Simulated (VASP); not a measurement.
# Sn (Pm-3m) in VASP: single point with LDA

Aim: the single point of Sn with LDA.

All numbers are computed with VASP 6.6.1; they aren't measurements. Logs are shortened: lines on timing, memory, paths and dates and some standing lists are left out, and cuts for length are marked.

### Step 1. The cell of the first run

Symmetry: Pm-3m, No. 221, cubic system. Conventional cell: a = 3.623 Å, b = 3.623 Å, c = 3.623 Å, α = 90.00°, β = 90.00°, γ = 90.00°. Sn (site symmetry m-3m) has 6 Sn at 3.62 Å within 4.8 Å.

### Step 2. Single point, LDA

Contents of INCAR:

```
PREC = Accurate
ENCUT = 500
EDIFF = 1E-6
ISMEAR = 1
SIGMA = 0.1
LREAL = F
LASPH = T
NELM = 120
ALGO = Normal
ISIF = 2
LWAVE = F
LCHARG = F
GGA = CA
NBANDS = 13
GGA_COMPAT = F
```

Contents of KPOINTS:

```
regular mesh
0
Gamma
  6 6 6
```

Contents of POSCAR:

```
Sn
1.0
    3.6231480000      0.0000000000      0.0000000000
    0.0000000000      3.6231480000      0.0000000000
    0.0000000000      0.0000000000      3.6231480000
Sn
1
Direct
    0.5000000000      0.5000000000      0.5000000000
```

Potentials or basis: VASP PAW LDA potentials, release 64 (Sn_d).

Run with:

```sh
cat potpaw_LDA.64/Sn_d/POTCAR > POTCAR
mpirun -np 1 vasp_std > vasp.out
```

OUTCAR:

```text
PREC = Accurate
   ENCUT = 500
   EDIFF = 1E-6
   ISMEAR = 1
   LREAL = F
   LASPH = T
   NELM = 120
   ISIF = 2
   GGA = CA

 ion  position               nearest neighbor table
   1  0.500  0.500  0.500-

  LATTYP: Found a simple cubic cell.
 ALAT       =     3.6231480000

  Lattice vectors:

 A1 = (   3.6231480000,   0.0000000000,   0.0000000000)
 A2 = (   0.0000000000,   3.6231480000,   0.0000000000)
 A3 = (   0.0000000000,   0.0000000000,   3.6231480000)

Analysis of symmetry for initial positions (statically):
=====================================================================
 Subroutine PRICEL returns:
 Original cell was already a primitive cell.

 Routine SETGRP: Setting up the symmetry group for a
 simple cubic supercell.

 Subroutine GETGRP returns: Found 48 space group operations
 (whereof 48 operations were pure point group operations)
 out of a pool of 48 trial point group operations.

The static configuration has the point symmetry O_h .

Analysis of symmetry for dynamics (positions and initial velocities):
=====================================================================
 Subroutine PRICEL returns:
 Original cell was already a primitive cell.

 Routine SETGRP: Setting up the symmetry group for a
 simple cubic supercell.

 Subroutine GETGRP returns: Found 48 space group operations
 (whereof 48 operations were pure point group operations)
 out of a pool of 48 trial point group operations.

The dynamic configuration has the point symmetry O_h .

 Subroutine INISYM returns: Found 48 space group operations
 (whereof 48 operations are pure point group operations),
 and found     1 'primitive' translations

----------------------------------------------------------------------------------------

                                     Primitive cell

  volume of cell :      47.5618

  direct lattice vectors                    reciprocal lattice vectors
     3.623148000  0.000000000  0.000000000     0.276003078  0.000000000  0.000000000
     0.000000000  3.623148000  0.000000000     0.000000000  0.276003078  0.000000000
     0.000000000  0.000000000  3.623148000     0.000000000  0.000000000  0.276003078

  length of vectors
     3.623148000  3.623148000  3.623148000     0.276003078  0.276003078  0.276003078

  position of ions in fractional coordinates (direct lattice)
     0.500000000  0.500000000  0.500000000

  ion indices of the primitive-cell ions
   primitive index   ion index
                 1           1

----------------------------------------------------------------------------------------

 KPOINTS: regular mesh

Automatic generation of k-mesh.
 Grid dimensions read from file:
 generate k-points for:    6    6    6

 Generating k-lattice:

  Cartesian coordinates                     Fractional coordinates (reciprocal lattice)
     0.046000513  0.000000000  0.000000000     0.166666667  0.000000000  0.000000000
     0.000000000  0.046000513  0.000000000     0.000000000  0.166666667  0.000000000
     0.000000000  0.000000000  0.046000513     0.000000000  0.000000000  0.166666667

  Length of vectors
     0.046000513  0.046000513  0.046000513

  Shift w.r.t. Gamma in fractional coordinates (k-lattice)
     0.000000000  0.000000000  0.000000000

 Subroutine IBZKPT returns following result:
 ===========================================

 Found     20 irreducible k-points:

 Following reciprocal coordinates:
            Coordinates               Weight
  0.000000  0.000000  0.000000      1.000000
  0.166667  0.000000  0.000000      6.000000
  0.333333  0.000000  0.000000      6.000000
  0.500000  0.000000  0.000000      3.000000
  0.166667  0.166667  0.000000     12.000000
  0.333333  0.166667  0.000000     24.000000
[... 12 lines left out ...]
  0.500000  0.500000  0.333333      6.000000
  0.500000  0.500000  0.500000      1.000000
   k-points           NKPTS =     20   k-points in BZ     NKDIM =     20   number of bands    NBANDS=     13
   number of dos      NEDOS =    301   number of ions     NIONS =      1
   total plane-waves  NPLWV =  21952
   dimension x,y,z NGX =    28 NGY =   28 NGZ =   28
   dimension x,y,z NGXF=    56 NGYF=   56 NGZF=   56
   ions per type =               1
   NGX,Y,Z   is equivalent  to a cutoff of  12.85, 12.85, 12.85 a.u.
   NGXF,Y,Z  is equivalent  to a cutoff of  25.70, 25.70, 25.70 a.u.
 SYSTEM =  unknown system
   PREC   = accura    normal or accurate (medium, high low for compatibility)
   ISTART =      0    job   : 0-new  1-cont  2-samecut
   ICHARG =      2    charge: 1-file 2-atom 10-const
   ISPIN  =      1    spin polarized calculation?
   LNONCOLLINEAR =      F non collinear calculations
   LSORBIT =      F    spin-orbit coupling
   LASPH  =      T    aspherical Exc in radial PAW
   ENCUT  =  500.0 eV  36.75 Ry    6.06 a.u.   6.61  6.61  6.61*2*pi/ulx,y,z
   NELM   =    120;   NELMIN=  2; NELMDL= -5     # of ELM steps
   EDIFF  = 0.1E-05   stopping-criterion for ELM
   LREAL  =      F    real-space projection
   EDIFFG = 0.1E-04   stopping-criterion for IOM
   NSW    =      0    number of steps for IOM
   IBRION =     -1    ionic relax: 0-MD 1-quasi-New 2-CG
   NFREE  =      0    steps in history (QN), initial steepest desc. (CG)
   ISIF   =      2    stress and relaxation
   ISYM   =      2    0-nonsym 1-usesym 2-fastsym
   POTIM  = 0.5000    time-step for ionic-motion
   TEBEG  =    0.0;   TEEND  =   0.0 temperature during run
   PSTRESS=    0.0 pullay stress
   NELECT =      14.0000    total number of electrons
   NUPDOWN=      -1.0000    fix difference up-down
   EMIN   =  10.00;   EMAX   =-10.00  energy-range for DOS
   EFERMI =   0.00;   METHOD = LEGACY
   ISMEAR =     1;   SIGMA  =   0.10  broadening in eV -4-tet -1-fermi 0-gaus
   EFERMI_NEDOS =   21; number of points for ismear=-14 and -15
   IALGO  =     38    algorithm
   IMIX   =      4    mixing-type and parameters
     AMIX     =   0.40;   BMIX     =  1.00
     AMIX_MAG =   1.60;   BMIX_MAG =  1.00
  volume/ion in A,a.u.               =      47.56       320.96
  Fermi-wavevector in a.u.,A,eV,Ry     =   1.089009  2.057928 16.135699  1.185940
  Thomas-Fermi vector in A             =   2.225203
   LORBIT       =      0    0 simple, 1 ext, 2 COOP (PROOUT), +10 PAW based schemes
   GGA     = CA    functional components
   LHFCALC =     F    Hartree Fock is set to
   AEXX    =    0.0000 exact exchange contribution
   IVDW    =     0    specifies the selected vdW correction
   LEPSILON=     F    determine dielectric tensor
   LRPA    =     F    only Hartree local field effects (RPA)
 non-spin polarized calculation
 Methfessel and Paxton  Order N= 1 SIGMA  =   0.10
  energy-cutoff  :      500.00
  volume of cell :       47.56
 maximum number of plane-waves:      1228
 NGX is ok and might be reduce to    28
   NGX = 13   NGY = 13   NGZ = 13

 number of electron      13.9999986 magnetization

 Free energy of the ion-electron system (eV)
  ---------------------------------------------------
  ext. energy  EPLUGINS =         0.00000000
  ---------------------------------------------------
  free energy    TOTEN  =        -3.48936209 eV

  energy without entropy =       -3.48524428  energy(sigma->0) =       -3.48798949

 E-fermi :   2.2647     XC(G=0):  -8.1325

 val. band max:        2.2544195040   @ k =   0.3333   0.3333   0.1667
 cond. band min:       2.4497485233   @ k =   0.5000   0.3333   0.0000
 fundamental gap:      0.1953290194
 Fermi energy:         2.2647078598

 k-point     1 :       0.0000    0.0000    0.0000
  band No.  band energies     occupation
      1     -18.9699      2.00000
      2     -18.9699      2.00000
      3     -18.8932      2.00000
      4     -18.8932      2.00000
      5     -18.8932      2.00000
      6      -5.8487      2.00000
      7       5.7941      0.00000
      8       5.7941      0.00000
      9       5.7941      0.00000
     10       8.8926      0.00000
     11       9.5077      0.00000
     12       9.5077      0.00000
     13      18.8301      0.00000

 k-point     2 :       0.1667    0.0000    0.0000
  band No.  band energies     occupation
      1     -18.9692      2.00000
      2     -18.9529      2.00000
      3     -18.8979      2.00000
      4     -18.8979      2.00000
      5     -18.8928      2.00000
      6      -5.5934      2.00000
      7       3.6119     -0.00000
      8       6.0295      0.00000
      9       6.0295      0.00000
     10       9.3557      0.00000
     11       9.7674      0.00000
     12      12.0566      0.00000
     13      16.3403      0.00000

 k-point     3 :       0.3333    0.0000    0.0000
  band No.  band energies     occupation
      1     -18.9679      2.00000
      2     -18.9189      2.00000
      3     -18.9072      2.00000
      4     -18.9072      2.00000
      5     -18.8921      2.00000
      6      -4.9303      2.00000
      7       1.0830      2.00000
      8       6.5924      0.00000
      9       6.5924      0.00000
     10      10.2195      0.00000
     11      10.5051      0.00000
     12      13.5777      0.00000
     13      14.0337      0.00000
[... 241 lines left out ...]
 k-point    19 :       0.5000    0.5000    0.3333
  band No.  band energies     occupation
      1     -18.9328      2.00000
      2     -18.9266      2.00000
      3     -18.9266      2.00000
      4     -18.8804      2.00000
      5     -18.8628      2.00000
      6      -2.1189      2.00000
      7       2.1508      2.06837
      8       2.1508      2.06837
      9       3.7089     -0.00000
     10       7.0032      0.00000
     11       8.8800      0.00000
     12       8.8800      0.00000
     13      11.0170      0.00000

 k-point    20 :       0.5000    0.5000    0.5000
  band No.  band energies     occupation
      1     -18.9321      2.00000
      2     -18.9321      2.00000
      3     -18.9321      2.00000
      4     -18.8626      2.00000
      5     -18.8626      2.00000
      6      -1.6141      2.00000
      7       2.5456     -0.00052
      8       2.5456     -0.00052
      9       2.5456     -0.00052
     10       7.8819      0.00000
     11       7.8819      0.00000
     12       7.8819      0.00000
     13       9.5266      0.00000

------------------------ aborting loop because EDIFF is reached ----------------------------------------

  FORCE on cell =-STRESS in cart. coord.  units (eV):
  Direction    XX          YY          ZZ          XY          YZ          ZX
  --------------------------------------------------------------------------------------
  -------------------------------------------------------------------------------------
  Total       -2.5473309     -2.5473309     -2.5473309     -0.0000000      0.0000000     -0.0000000
  in kB      -85.8099636    -85.8099636    -85.8099636     -0.0000000      0.0000000     -0.0000000
  external PRESSURE =     -85.8099636 kB  Pullay stress =       0.0000000 kB

 VOLUME and BASIS-vectors are now :
 -----------------------------------------------------------------------------
  energy-cutoff  :      500.00
  volume of cell :       47.56
      direct lattice vectors                 reciprocal lattice vectors
     3.623148000  0.000000000  0.000000000     0.276003078  0.000000000  0.000000000
     0.000000000  3.623148000  0.000000000     0.000000000  0.276003078  0.000000000
     0.000000000  0.000000000  3.623148000     0.000000000  0.000000000  0.276003078

 POSITION                                       TOTAL-FORCE (eV/Angst)
 -----------------------------------------------------------------------------------
      1.81157      1.81157      1.81157         0.000000      0.000000      0.000000
 -----------------------------------------------------------------------------------
    total drift:                                0.000000      0.000000      0.000000

  FREE ENERGIE OF THE ION-ELECTRON SYSTEM (eV)
  ---------------------------------------------------
  free  energy   TOTEN  =        -3.4893620903 eV

  energy  without entropy=       -3.4852442771  energy(sigma->0) =       -3.48798949
```

Wall time 4.3 s (1 thread of Intel Xeon Platinum 8559C (Emerald Rapids), shared host); peak memory 0.13 GiB.

What came out:

```
Free energy            : -3.4894 eV
Pressure               : -8.6 GPa
Band gap on the k mesh : zero (band 7 reaches 5.79 eV, above the bottom of band 8 at 1.31 eV)
```

Caveat: spin-orbit coupling is left out, which moves the levels of the heavy elements.
